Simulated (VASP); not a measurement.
# CoSi in VASP: further runs, part 2 of 2

VASP 6.6.1. The steps go on from the part before.

### Step 4. Single point, PBEsol, collinear spin, ferromagnetic start

This run uses another cell than the first one, of 10.93 Å³/atom.

INCAR

```
SYSTEM = CoSi
PREC = Accurate
ENCUT = 690
EDIFF = 1E-6
ISMEAR = -1
SIGMA = 0.05
LREAL = .FALSE.
LASPH = .TRUE.
NELM = 200
ALGO = Normal
ISIF = 2
LWAVE = .FALSE.
LCHARG = .FALSE.
ISPIN = 2
MAGMOM = 3 3 3 3 0 0 0 0
LORBIT = 11
NUPDOWN = 12.0
LMAXMIX = 4
GGA = PS
NBANDS = 56
GGA_COMPAT = .FALSE.
```

KPOINTS

```
Automatic mesh
0
G
  5 5 5
  0 0 0
```

POSCAR

```
CoSi
1.0
    4.4380000000      0.0000000000      0.0000000000
    0.0000000000      4.4380000000      0.0000000000
    0.0000000000      0.0000000000      4.4380000000
Co Si
4 4
Direct
    0.8600000000      0.6400000000      0.3600000000
    0.6400000000      0.3600000000      0.8600000000
    0.3600000000      0.8600000000      0.6400000000
    0.1400000000      0.1400000000      0.1400000000
    0.1570000000      0.3430000000      0.6570000000
    0.3430000000      0.6570000000      0.1570000000
    0.6570000000      0.1570000000      0.3430000000
    0.8430000000      0.8430000000      0.8430000000
```

Potentials or basis: VASP PAW PBE potentials, release 64 (Co_sv, Si).

Run with:

```bash
cat potpaw_PBE.64/Co_sv/POTCAR potpaw_PBE.64/Si/POTCAR > POTCAR
mpirun -np 1 vasp_std > vasp.out
```

OUTCAR:

```text
SYSTEM = CoSi
   PREC = Accurate
   ENCUT = 690
   EDIFF = 1E-6
   ISMEAR = -1
   LREAL = .FALSE.
   LASPH = .TRUE.
   NELM = 200
   ISIF = 2
   ISPIN = 2
   LORBIT = 11
   NUPDOWN = 12.0
   GGA = PS

 ion  position               nearest neighbor table
   1  0.860  0.640  0.360-   5 2.28   6 2.33   7 2.33   8 2.33   7 2.47   8 2.47   6 2.47
   2  0.640  0.360  0.860-   6 2.28   5 2.33   7 2.33   8 2.33   5 2.47   7 2.47   8 2.47
   3  0.360  0.860  0.640-   7 2.28   6 2.33   5 2.33   8 2.33   6 2.47   5 2.47   8 2.47
   4  0.140  0.140  0.140-   8 2.28   6 2.33   7 2.33   5 2.33   6 2.47   5 2.47   7 2.47
   5  0.157  0.343  0.657-   1 2.28   2 2.33   3 2.33   4 2.33   3 2.47   4 2.47   2 2.47   8 2.75
                             6 2.75   6 2.75   8 2.75   7 2.75   7 2.75
   6  0.343  0.657  0.157-   2 2.28   1 2.33   3 2.33   4 2.33   1 2.47   3 2.47   4 2.47   8 2.75
                             5 2.75   5 2.75   7 2.75   7 2.75   8 2.75
   7  0.657  0.157  0.343-   3 2.28   2 2.33   1 2.33   4 2.33   2 2.47   1 2.47   4 2.47   8 2.75
                             8 2.75   5 2.75   6 2.75   6 2.75   5 2.75
   8  0.843  0.843  0.843-   4 2.28   2 2.33   3 2.33   1 2.33   2 2.47   1 2.47   3 2.47   5 2.75
                             6 2.75   7 2.75   7 2.75   5 2.75   6 2.75

[... 1495 lines left out ...]
    total drift:                                0.000001     -0.000001      0.000000

  FREE ENERGIE OF THE ION-ELECTRON SYSTEM (eV)
  ---------------------------------------------------
  free  energy   TOTEN  =       -47.2372415190 eV

  energy  without entropy=      -47.1712254496  energy(sigma->0) =      -47.20423348

 total charge

# of ion       s       p       d       tot
------------------------------------------
    1        2.259   6.169   6.655  15.083
    2        2.259   6.169   6.655  15.083
    3        2.259   6.169   6.655  15.083
    4        2.259   6.169   6.655  15.083
    5        0.786   0.925   0.000   1.711
    6        0.786   0.925   0.000   1.711
    7        0.786   0.925   0.000   1.711
    8        0.786   0.925   0.000   1.711
--------------------------------------------------
tot         12.180  28.377  26.618  67.175

 magnetization (x)

# of ion       s       p       d       tot
------------------------------------------
    1        0.045   0.044   2.160   2.249
    2        0.045   0.044   2.160   2.249
    3        0.045   0.044   2.160   2.249
    4        0.045   0.044   2.160   2.249
    5        0.110   0.169   0.000   0.280
    6        0.110   0.169   0.000   0.280
    7        0.110   0.169   0.000   0.280
    8        0.110   0.169   0.000   0.280
--------------------------------------------------
tot          0.622   0.852   8.641  10.115
```

stdout:

```text
POSCAR found type information on POSCAR CoSi
 POSCAR found :  2 types and       8 ions
 scaLAPACK will be used
 -----------------------------------------------------------------------------
|                                                                             |
|                                                                             |
|     You enforced a specific xc type in the INCAR file but a different       |
|     I HOPE YOU KNOW WHAT YOU ARE DOING!                                     |
|                                                                             |
 -----------------------------------------------------------------------------

 LDA part: xc-table for (Slater+PW92), standard interpolation
 POSCAR, INCAR and KPOINTS ok, starting setup
 FFT: planning ... GRIDC
 FFT: planning ... GRID_SOFT
 FFT: planning ... GRID
 WAVECAR not read
 entering main loop
```

It took 6 min on 1 thread of AMD EPYC 7R13 (Zen 3), shared host; peak memory 0.3 GiB.

Results:

```
Free energy                                           : -47.2372 eV
Pressure                                              : 37.6 GPa
Largest force                                         : 0.741 eV/Å
Net moment                                            : 12.00 μB per cell
Site moments                                          : Co +2.25; Si +0.28 μB
Valence electrons inside the program's atomic spheres : Co 15.08; Si 1.71
```

Forces in eV/Å, atoms in the order of the input:
```
Co  -0.297  0.297 -0.297
Co   0.297 -0.297 -0.297
Co  -0.297 -0.297  0.297
Co   0.297  0.297  0.297
Si  -0.428  0.428 -0.428
Si   0.428 -0.428 -0.428
Si  -0.428 -0.428  0.428
Si   0.428  0.428  0.428
```

Caveat: the cell stands under pressure; the PAW data sets were made with another functional, which shifts forces and pressure a little; the total moment is fixed, so each spin has its own Fermi level and the state may be an excited one.

### Step 5. Single point, PBEsol, collinear spin, ferromagnetic start

This run uses another cell than the first one, of 10.93 Å³/atom.

INCAR

```
PREC = Accurate
ENCUT = 690
EDIFF = 1E-6
ISMEAR = -1
SIGMA = 0.05
LREAL = F
LASPH = T
NELM = 200
ALGO = Normal
ISIF = 2
LWAVE = F
LCHARG = F
ISPIN = 2
MAGMOM = 2.5 2.5 2.5 2.5 0 0 0 0
LORBIT = 11
NUPDOWN = 10.0
LMAXMIX = 4
GGA = PS
NBANDS = 56
GGA_COMPAT = F
```

KPOINTS

```
regular mesh
0
Gamma
  5 5 5
```

POSCAR is that of step 4.

Run with:

```bash
cat potpaw_PBE.64/Co_sv/POTCAR potpaw_PBE.64/Si/POTCAR > POTCAR
mpirun -np 1 vasp_std > vasp.out
```

Run time: 3.3 min. Hardware: 1 thread of AMD EPYC 7R43 (Zen 3), shared host; peak memory 0.3 GiB.

It converged, with:

| Item | Value |
| --- | --- |
| Free energy | -51.1809 eV |
| Pressure | 27.1 GPa |
| Largest force | 0.678 eV/Å |
| Net moment | 10.00 μB per cell |
| Site moments | Co +1.98; Si +0.20 μB |
| Valence electrons inside the program's atomic spheres | Co 15.12; Si 1.69 |

Forces in eV/Å, atoms in the order of the input:
```
Co  -0.185  0.185 -0.185
Co   0.185 -0.185 -0.185
Co  -0.185 -0.185  0.185
Co   0.185  0.185  0.185
Si  -0.391  0.391 -0.391
Si   0.391 -0.391 -0.391
Si  -0.391 -0.391  0.391
Si   0.391  0.391  0.391
```

Caveat: the cell stands under pressure; the PAW data sets were made with another functional, which shifts forces and pressure a little; the total moment is fixed, so each spin has its own Fermi level and the state may be an excited one.

### Step 6. Single point, PBEsol, collinear spin, ferromagnetic start (atoms moved at random)

INCAR

```
SYSTEM = CoSi
PREC     = Accurate       ! precision mode
ENCUT    = 520            ! plane-wave cutoff, eV
EDIFF    = 1E-6           ! SCF threshold, eV
ISMEAR   = -1             ! smearing method
SIGMA    = 0.05           ! smearing width, eV
LREAL    = .FALSE.        ! projectors in reciprocal space
LASPH    = .TRUE.         ! aspherical terms in the spheres
NELM     = 150            ! most SCF steps
ALGO     = Normal         ! electronic algorithm
ISIF     = 2              ! what is computed and relaxed
LWAVE    = .FALSE.        ! write WAVECAR
LCHARG   = .TRUE.         ! write CHGCAR
ISPIN    = 2              ! spin polarisation
MAGMOM   = 2 2 2 2 0 0 0 0 ! initial moments
LORBIT   = 11             ! projections on sites
LMAXMIX  = 4              ! l up to which the mixer works
GGA      = PS             ! functional
LVHAR    = .TRUE.       
NBANDS   = 40             ! bands
KPAR     = 4
```

KPOINTS

```
Automatic mesh
0
G
  6 6 6
  0 0 0
```

POSCAR

```
CoSi
1.0
    4.4380000000      0.0000000000      0.0000000000
    0.0000000000      4.4380000000      0.0000000000
    0.0000000000      0.0000000000      4.4380000000
Co Si
4 4
Direct
    0.8592590000      0.6497930000      0.3729130000
    0.6291820000      0.3641010000      0.8662960000
    0.3581580000      0.8559240000      0.6363360000
    0.1396020000      0.1369530000      0.1478780000
    0.1622860000      0.3361150000      0.6631500000
    0.3409170000      0.6500330000      0.1546650000
    0.6560780000      0.1717600000      0.3450530000
    0.8455160000      0.8386400000      0.8315510000
```

Potentials or basis: VASP PAW PBE potentials, release 64 (Co, Si).

Run with:

```bash
cat potpaw_PBE.64/Co/POTCAR potpaw_PBE.64/Si/POTCAR > POTCAR
mpirun -np 4 vasp_std > vasp.out
```

Run time: 7 min. Hardware: 4 MPI ranks of Oxide Virtual Turin-like, shared host; peak memory 0.6 GiB.

The run converged. Its results:

* Free energy: -59.5941 eV
* Pressure: -5.7 GPa
* Largest force: 1.084 eV/Å
* Band gap on the k mesh: zero (filled and empty bands overlap)
* Net moment: 0.00 μB per cell
* Valence electrons inside the program's atomic spheres: Co 8.64, 8.67, 8.63, 8.61; Si 1.61

Forces on the atoms (eV/Å):
```
Co   0.027 -0.528 -0.945
Co   0.915 -0.399 -0.410
Co   0.035  0.039  0.258
Co  -0.093  0.126 -0.162
Si  -0.484  0.187 -0.281
Si  -0.282  0.640  0.453
Si  -0.025 -0.571  0.133
Si  -0.092  0.505  0.955
```

Stress tensor (GPa, compression positive):
```
-5.87 -0.74 -0.30
-0.74 -6.14  1.31
-0.30  1.31 -5.14
```

Levels at points of the mesh, in eV from the Fermi level:
Spin up:
| k point | band 23 | band 24 | band 25 | band 26 | band 27 | band 28 | band 29 | band 30 |
| --- | --- | --- | --- | --- | --- | --- | --- | --- |
| (0.00, 0.00, 0.00) | -0.84 | -0.83 | -0.12 | -0.04 | 0.00 | 2.33 | 2.42 | 2.54 |
| (0.50, 0.00, 0.00) | -0.77 | -0.72 | -0.50 | -0.49 | 0.88 | 0.99 | 1.34 | 1.41 |
| (0.00, 0.50, 0.00) | -0.78 | -0.72 | -0.57 | -0.45 | 0.86 | 1.02 | 1.41 | 1.46 |
| (0.00, 0.00, 0.50) | -0.75 | -0.73 | -0.55 | -0.48 | 0.90 | 1.04 | 1.33 | 1.49 |
| (0.50, 0.50, 0.00) | -1.14 | -1.04 | -0.11 | -0.08 | 0.47 | 0.52 | 1.94 | 1.99 |
| (0.00, 0.50, 0.50) | -1.12 | -1.02 | -0.16 | 0.00 | 0.46 | 0.63 | 1.88 | 1.92 |
| (0.50, 0.00, 0.50) | -1.09 | -1.05 | -0.09 | -0.06 | 0.50 | 0.52 | 1.90 | 1.95 |
| (0.50, 0.50, 0.50) | -1.22 | -1.18 | -0.34 | -0.30 | -0.22 | -0.18 | 5.12 | 5.17 |
Spin down:
```csv
k point,band 23,band 24,band 25,band 26,band 27,band 28,band 29,band 30
"(0.00, 0.00, 0.00)",-0.84,-0.83,-0.12,-0.04,0.00,2.33,2.42,2.54
"(0.50, 0.00, 0.00)",-0.77,-0.72,-0.50,-0.49,0.88,0.99,1.34,1.41
"(0.00, 0.50, 0.00)",-0.78,-0.72,-0.57,-0.45,0.86,1.02,1.41,1.46
"(0.00, 0.00, 0.50)",-0.75,-0.73,-0.55,-0.48,0.90,1.04,1.33,1.49
"(0.50, 0.50, 0.00)",-1.14,-1.04,-0.11,-0.08,0.47,0.52,1.94,1.99
"(0.00, 0.50, 0.50)",-1.12,-1.02,-0.16,0.00,0.46,0.63,1.88,1.92
"(0.50, 0.00, 0.50)",-1.09,-1.05,-0.09,-0.06,0.50,0.52,1.90,1.95
"(0.50, 0.50, 0.50)",-1.22,-1.18,-0.34,-0.30,-0.22,-0.18,5.12,5.17
```

Caveat: the cell differs from its parent crystal (atoms moved at random); the cell stands under tension; the moments typed at the start vanished in this run; the PAW data sets were made with another functional, which shifts forces and pressure a little.

### Step 7. The runs side by side

| fixed moment (μB) | pressure (GPa) | moment (μB) | largest force (eV/Å) |
| --- | --- | --- | --- |
| 6.0 | 7.7 | 6.00 | 0.24 |
| 12.0 | 37.6 | 12.00 | 0.74 |
| 10.0 | 27.1 | 10.00 | 0.68 |

Alike in all rows: task single point; level PBEsol; potentials or basis VASP PAW PBE potentials, release 64 (Co_sv, Si); spin collinear, ferromagnetic start; cell as given; k mesh 5 × 5 × 5; cutoff (eV) 690; smearing fermi-dirac 0.05 eV.

Caveats: the cell stands under pressure; the PAW data sets were made with another functional, which shifts forces and pressure a little; the total moment is fixed, so each spin has its own Fermi level and the state may be an excited one.

Absolute energies hang on the potentials; compare differences alone.
